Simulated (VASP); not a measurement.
# SnO2 in VASP: notebook

Runs on SnO2. Level: PBE. Tasks: single point.

All numbers are computed with VASP 6.6.1; they aren't measurements. Logs are shortened: lines on timing, memory, paths and dates and some standing lists are left out, and cuts for length are marked.

### Step 1. The cell of the first run

Symmetry: P4_2/mnm, No. 136, tetragonal system. The conventional cell has a = 5.024 Å, b = 5.024 Å, c = 3.110 Å, α = 90.00°, β = 90.00°, γ = 90.00°. Sn (site symmetry mmm) has 6 O at 2.07 to 2.19 Å within 2.7 Å. O (site symmetry m2m) has 3 Sn at 2.07 to 2.19 Å and 1 O at 2.73 Å within 2.8 Å.

### Step 2. Single point, PBE (13.08 Å³/atom)

Input file INCAR:

```
ALGO = Normal
EDIFF = 1E-6
ENCUT = 520
GGA = PE
ISIF = 2
ISMEAR = 0
LASPH = True
LCHARG = False
LREAL = False
LWAVE = False
NBANDS = 35
NELM = 100
PREC = Accurate
SIGMA = 0.05
```

Input file KPOINTS:

```
k-points
0
Gamma
  6 6 10
```

Input file POSCAR:

```
SnO2
1.0
    5.0238126979      0.0000000000      0.0000000000
    0.0000000000      5.0238269165      0.0000000000
    0.0000000000      0.0000000000      3.1097400600
Sn O
2 4
Direct
    0.5000000000      0.5000000000      0.5000000000
    0.0000000000      0.0000000000      0.0000000000
    0.3076120707      0.3076332750      0.0000000000
    0.8076120707      0.1923667250      0.5000000000
    0.1923879293      0.8076332750      0.5000000000
    0.6923879293      0.6923667250      0.0000000000
```

Potentials or basis: VASP PAW PBE potentials, release 64 (Sn_d, O).

Command:

```bash
$ cat potpaw_PBE.64/Sn_d/POTCAR potpaw_PBE.64/O/POTCAR > POTCAR
$ mpirun -np 1 vasp_std > vasp.out
```

OUTCAR:

```text
EDIFF = 1E-6
   ENCUT = 520
   GGA = PE
   ISIF = 2
   ISMEAR = 0
   LASPH = True
   LREAL = False
   NELM = 100
   PREC = Accurate

 ion  position               nearest neighbor table
   1  0.500  0.500  0.500-   3 2.07   6 2.07   3 2.07   6 2.07   5 2.19   4 2.19
   2  0.000  0.000  0.000-   4 2.07   5 2.07   4 2.07   5 2.07   3 2.19   6 2.19
   3  0.308  0.308  0.000-   1 2.07   1 2.07   2 2.19
   4  0.808  0.192  0.500-   2 2.07   2 2.07   1 2.19
   5  0.192  0.808  0.500-   2 2.07   2 2.07   1 2.19
   6  0.692  0.692  0.000-   1 2.07   1 2.07   2 2.19

  LATTYP: Found a simple tetragonal cell.
 ALAT       =     5.0238126979
 C/A-ratio  =     0.6190000000

  Lattice vectors:

 A1 = (   5.0238126979,   0.0000000000,   0.0000000000)
 A2 = (   0.0000000000,   5.0238269165,   0.0000000000)
 A3 = (   0.0000000000,   0.0000000000,   3.1097400600)

Analysis of symmetry for initial positions (statically):
=====================================================================
 Subroutine PRICEL returns:
 Original cell was already a primitive cell.

 Routine SETGRP: Setting up the symmetry group for a
 simple tetragonal supercell.

 Subroutine GETGRP returns: Found  8 space group operations
 (whereof  4 operations were pure point group operations)
 out of a pool of 16 trial point group operations.

The static configuration has the point symmetry C_2h.
 The point group associated with its full space group is D_2h.

Analysis of symmetry for dynamics (positions and initial velocities):
=====================================================================
 Subroutine PRICEL returns:
 Original cell was already a primitive cell.

 Routine SETGRP: Setting up the symmetry group for a
 simple tetragonal supercell.

 Subroutine GETGRP returns: Found  8 space group operations
 (whereof  4 operations were pure point group operations)
 out of a pool of 16 trial point group operations.

The dynamic configuration has the point symmetry C_2h.
 The point group associated with its full space group is D_2h.

 Subroutine INISYM returns: Found  8 space group operations
 (whereof  4 operations are pure point group operations),
 and found     1 'primitive' translations

----------------------------------------------------------------------------------------

                                     Primitive cell

[... 99 lines left out ...]
   LREAL  =      F    real-space projection
   EDIFFG = 0.1E-04   stopping-criterion for IOM
   NSW    =      0    number of steps for IOM
   IBRION =     -1    ionic relax: 0-MD 1-quasi-New 2-CG
   NFREE  =      0    steps in history (QN), initial steepest desc. (CG)
   ISIF   =      2    stress and relaxation
   ISYM   =      2    0-nonsym 1-usesym 2-fastsym
   POTIM  = 0.5000    time-step for ionic-motion
   TEBEG  =    0.0;   TEEND  =   0.0 temperature during run
   PSTRESS=    0.0 pullay stress
   NELECT =      52.0000    total number of electrons
   NUPDOWN=      -1.0000    fix difference up-down
   EMIN   =  10.00;   EMAX   =-10.00  energy-range for DOS
   EFERMI =   0.00;   METHOD = LEGACY
   ISMEAR =     0;   SIGMA  =   0.05  broadening in eV -4-tet -1-fermi 0-gaus
   EFERMI_NEDOS =   21; number of points for ismear=-14 and -15
   IALGO  =     38    algorithm
   IMIX   =      4    mixing-type and parameters
     AMIX     =   0.40;   BMIX     =  1.00
     AMIX_MAG =   1.60;   BMIX_MAG =  1.00
  volume/ion in A,a.u.               =      13.08        88.27
  Fermi-wavevector in a.u.,A,eV,Ry     =   1.427179  2.696978 27.712902  2.036841
  Thomas-Fermi vector in A             =   2.547377
   LORBIT       =      0    0 simple, 1 ext, 2 COOP (PROOUT), +10 PAW based schemes
   GGA     = PE    functional components
   LHFCALC =     F    Hartree Fock is set to
   AEXX    =    0.0000 exact exchange contribution
   IVDW    =     0    specifies the selected vdW correction
   LEPSILON=     F    determine dielectric tensor
   LRPA    =     F    only Hartree local field effects (RPA)
 non-spin polarized calculation
 Gauss-broadening in eV      SIGMA  =   0.05
  energy-cutoff  :      520.00
  volume of cell :       78.49
 maximum number of plane-waves:      2156
 NGX is ok and might be reduce to    40

 number of electron      52.0000015 magnetization

 Free energy of the ion-electron system (eV)
  ---------------------------------------------------
  ext. energy  EPLUGINS =         0.00000000
  ---------------------------------------------------
  free energy    TOTEN  =       -37.10704839 eV

  energy without entropy =      -37.10704839  energy(sigma->0) =      -37.10704839

 E-fermi :   5.2436     XC(G=0): -10.7305

 val. band max:        5.0311444917   @ k =   0.0000   0.0000   0.0000
 cond. band min:       5.6854174757   @ k =   0.0000   0.0000   0.0000
 fundamental gap:      0.6542729840
 Fermi energy:         5.2435766295

 k-point     1 :       0.0000    0.0000    0.0000
  band No.  band energies     occupation
      1     -16.0070      2.00000
      2     -15.5251      2.00000
      3     -15.1860      2.00000
      4     -15.1474      2.00000
      5     -15.1474      2.00000
      6     -15.0808      2.00000
[... 901 lines left out ...]
     34      16.4330      0.00000
     35      16.9236      0.00000

 [... further k-points ...]

------------------------ aborting loop because EDIFF is reached ----------------------------------------

  FORCE on cell =-STRESS in cart. coord.  units (eV):
  Direction    XX          YY          ZZ          XY          YZ          ZX
  --------------------------------------------------------------------------------------
  -------------------------------------------------------------------------------------
  Total       -3.3322377     -3.3318344      3.6562663      0.0000000      0.0000000      0.0000000
  in kB      -68.0227769    -68.0145447     74.6373485      0.0000000      0.0000000      0.0000000
  external PRESSURE =     -20.4666577 kB  Pullay stress =       0.0000000 kB

 VOLUME and BASIS-vectors are now :
 -----------------------------------------------------------------------------
  energy-cutoff  :      520.00
  volume of cell :       78.49
      direct lattice vectors                 reciprocal lattice vectors
     5.023812698  0.000000000  0.000000000     0.199052007  0.000000000  0.000000000
     0.000000000  5.023826917  0.000000000     0.000000000  0.199051444  0.000000000
     0.000000000  0.000000000  3.109740060     0.000000000  0.000000000  0.321570286

 POSITION                                       TOTAL-FORCE (eV/Angst)
 -----------------------------------------------------------------------------------
      2.51191      2.51191      1.55487        -0.000000      0.000000      0.000000
      0.00000      0.00000      0.00000        -0.000000      0.000000      0.000000
      1.54539      1.54550      0.00000        -0.030940     -0.031032     -0.000000
      4.05729      0.96642      1.55487        -0.030940      0.031032     -0.000000
      0.96652      4.05741      1.55487         0.030940     -0.031032      0.000000
      3.47843      3.47833      0.00000         0.030940      0.031032      0.000000
 -----------------------------------------------------------------------------------
    total drift:                                0.000000     -0.000000     -0.000000

  FREE ENERGIE OF THE ION-ELECTRON SYSTEM (eV)
  ---------------------------------------------------
  free  energy   TOTEN  =       -37.1070483940 eV

  energy  without entropy=      -37.1070483940  energy(sigma->0) =      -37.10704839
```

OSZICAR:

```text
N       E                     dE             d eps       ncg     rms          rms(c)
DAV:   1     0.640311041424E+03    0.64031E+03   -0.25457E+04  7339   0.225E+03
DAV:   2     0.593026634749E+02   -0.58101E+03   -0.54768E+03  7360   0.606E+02
DAV:   3    -0.378475133117E+02   -0.97150E+02   -0.95377E+02  7335   0.208E+02
DAV:   4    -0.430218249564E+02   -0.51743E+01   -0.51359E+01  8466   0.520E+01
DAV:   5    -0.431590921553E+02   -0.13727E+00   -0.13709E+00  8359   0.894E+00    0.155E+01
DAV:   6    -0.370472672817E+02    0.61118E+01   -0.17588E+01 10563   0.645E+01    0.607E+00
DAV:   7    -0.371383943193E+02   -0.91127E-01   -0.19900E+00  7612   0.791E+00    0.316E+00
DAV:   8    -0.371137401670E+02    0.24654E-01   -0.19030E-01  9981   0.368E+00    0.754E-01
DAV:   9    -0.371061212323E+02    0.76189E-02   -0.33199E-02 10911   0.265E+00    0.127E-01
DAV:  10    -0.371069924215E+02   -0.87119E-03   -0.43090E-03  9158   0.601E-01    0.446E-02
DAV:  11    -0.371070488717E+02   -0.56450E-04   -0.19694E-04 10769   0.130E-01    0.240E-02
DAV:  12    -0.371070513769E+02   -0.25052E-05   -0.17738E-05  9880   0.325E-02    0.148E-02
DAV:  13    -0.371070482996E+02    0.30773E-05   -0.94500E-06  8608   0.332E-02    0.198E-03
DAV:  14    -0.371070483940E+02   -0.94372E-07   -0.63924E-07  4437   0.572E-03
   1 F= -.37107048E+02 E0= -.37107048E+02  d E =-.113413E-11
```

It took 91 s on 1 thread of Intel Xeon 6975P-C (Granite Rapids), shared host; peak memory 0.33 GiB.

Results:

```yaml
Free_energy: -37.1070 eV
Pressure: -2.0 GPa
Largest_force: 0.044 eV/Å
Band_gap_on_the_k_mesh: 0.65 eV
```

Forces in eV/Å, atoms in the order of the input:
```
Sn   0.000  0.000  0.000
Sn   0.000  0.000  0.000
O   -0.031 -0.031  0.000
O   -0.031  0.031  0.000
O    0.031 -0.031  0.000
O    0.031  0.031  0.000
```

Levels at points of the mesh, in eV from the valence-band top:
```
           k point  band 22  band 23  band 24  band 25  band 26  band 27  band 28  band 29  band 30  band 31
(0.00, 0.00, 0.00)    -1.04    -1.04    -0.79    -0.79     0.00     0.65     5.95     6.37     6.37     9.94
(0.50, 0.00, 0.00)    -1.87    -1.01    -1.01    -0.66    -0.66     3.60     3.60     7.20     7.20     9.52
(0.00, 0.50, 0.00)    -1.87    -1.01    -1.01    -0.66    -0.66     3.60     3.60     7.21     7.21     9.52
(0.50, 0.50, 0.00)    -1.70    -1.09    -1.09    -0.93    -0.93     4.12     4.12     7.30     7.30     9.56
(0.00, 0.00, 0.50)    -2.47    -1.37    -1.37    -1.12    -1.12     5.29     5.29     8.83     8.83     9.58
(0.50, 0.00, 0.50)    -1.58    -0.98    -0.98    -0.87    -0.87     5.47     5.47     6.91     6.91    10.96
(0.00, 0.50, 0.50)    -1.58    -0.98    -0.98    -0.87    -0.87     5.47     5.47     6.91     6.91    10.96
(0.50, 0.50, 0.50)    -2.43    -0.93    -0.93    -0.81    -0.81     4.05     4.05     8.29     8.29    10.12
```

Caveat: the stress differs along the axes, from -7 to 7 GPa; semilocal functionals underestimate gaps, and a narrow one can read as zero; spin-orbit coupling is left out, which moves the levels of the heavy elements.

### Step 3. Single point, PBE (11.57 Å³/atom)

This run uses another cell than the first one, of 11.57 Å³/atom.

Input file INCAR:

```
SYSTEM = SnO2
PREC     = Accurate       ! precision mode
ENCUT    = 520            ! plane-wave cutoff, eV
EDIFF    = 1E-7           ! SCF threshold, eV
ISMEAR   = 0              ! smearing method
SIGMA    = 0.05           ! smearing width, eV
LREAL    = .False.        ! projectors in reciprocal space
LASPH    = .True.         ! aspherical terms in the spheres
NELM     = 100            ! most SCF steps
ALGO     = Normal         ! electronic algorithm
ISIF     = 2              ! what is computed and relaxed
LWAVE    = .False.        ! write WAVECAR
LCHARG   = .False.        ! write CHGCAR
GGA      = PE             ! functional
NBANDS   = 35             ! bands
```

Input file KPOINTS:

```
Automatic mesh
0
Gamma
  6 6 10
  0 0 0
```

Input file POSCAR:

```
SnO2
1.0
    4.6954926192      0.0000000000      0.0000000000
    0.0000000000      4.6955059086      0.0000000000
    0.0000000000      0.0000000000      3.1491701174
Sn O
2 4
Direct
    0.5000000000      0.5000000000      0.5000000000
    0.0000000000      0.0000000000      0.0000000000
    0.2902140557      0.3194493979      0.0000000000
    0.7902140557      0.1805506021      0.5000000000
    0.2097859443      0.8194493979      0.5000000000
    0.7097859443      0.6805506021      0.0000000000
```

Potentials or basis: VASP PAW PBE potentials, release 64 (Sn_d, O).

Command:

```bash
$ cat potpaw_PBE.64/Sn_d/POTCAR potpaw_PBE.64/O/POTCAR > POTCAR
$ mpirun -np 1 vasp_std > vasp.out
```

It took 2.8 min on 1 thread of Oxide Virtual Turin-like, shared host; peak memory 0.26 GiB.

It converged, with:

| Quantity | Value |
| --- | --- |
| Free energy | -36.9662 eV |
| Pressure | 18.3 GPa |
| Largest force | 0.015 eV/Å |
| Band gap on the k mesh | 1.64 eV |

Forces on the atoms (eV/Å):
```
Sn   0.000  0.000  0.000
Sn   0.000  0.000  0.000
O   -0.015 -0.001  0.000
O   -0.015  0.001  0.000
O    0.015 -0.001  0.000
O    0.015  0.001  0.000
```

Stress tensor (GPa, compression positive):
```
16.03  0.00  0.00
 0.00 17.42  0.00
 0.00  0.00 21.49
```

Levels at points of the mesh, in eV from the valence-band top:
| k point | band 22 | band 23 | band 24 | band 25 | band 26 | band 27 | band 28 | band 29 | band 30 | band 31 |
| --- | --- | --- | --- | --- | --- | --- | --- | --- | --- | --- |
| (0.00, 0.00, 0.00) | -1.20 | -1.11 | -0.78 | -0.70 | 0.00 | 1.64 | 6.53 | 6.56 | 6.61 | 10.70 |
| (0.50, 0.00, 0.00) | -1.87 | -1.12 | -1.12 | -0.49 | -0.49 | 4.70 | 4.70 | 7.11 | 7.11 | 11.44 |
| (0.00, 0.50, 0.00) | -2.10 | -1.12 | -1.12 | -0.66 | -0.66 | 4.87 | 4.87 | 7.63 | 7.63 | 11.26 |
| (0.50, 0.50, 0.00) | -2.04 | -1.24 | -1.24 | -0.87 | -0.87 | 5.27 | 5.27 | 7.80 | 7.80 | 11.36 |
| (0.00, 0.00, 0.50) | -2.66 | -1.70 | -1.70 | -1.20 | -1.20 | 6.54 | 6.54 | 9.97 | 9.97 | 10.94 |
| (0.50, 0.00, 0.50) | -1.86 | -1.02 | -1.02 | -0.72 | -0.72 | 6.87 | 6.87 | 8.42 | 8.42 | 11.12 |
| (0.00, 0.50, 0.50) | -1.56 | -1.19 | -1.19 | -0.57 | -0.57 | 6.77 | 6.77 | 8.21 | 8.21 | 11.68 |
| (0.50, 0.50, 0.50) | -2.32 | -0.94 | -0.94 | -0.79 | -0.79 | 5.13 | 5.13 | 9.16 | 9.16 | 11.42 |

Caveat: the stress differs along the axes, from 16 to 21 GPa; spin-orbit coupling is left out, which moves the levels of the heavy elements.
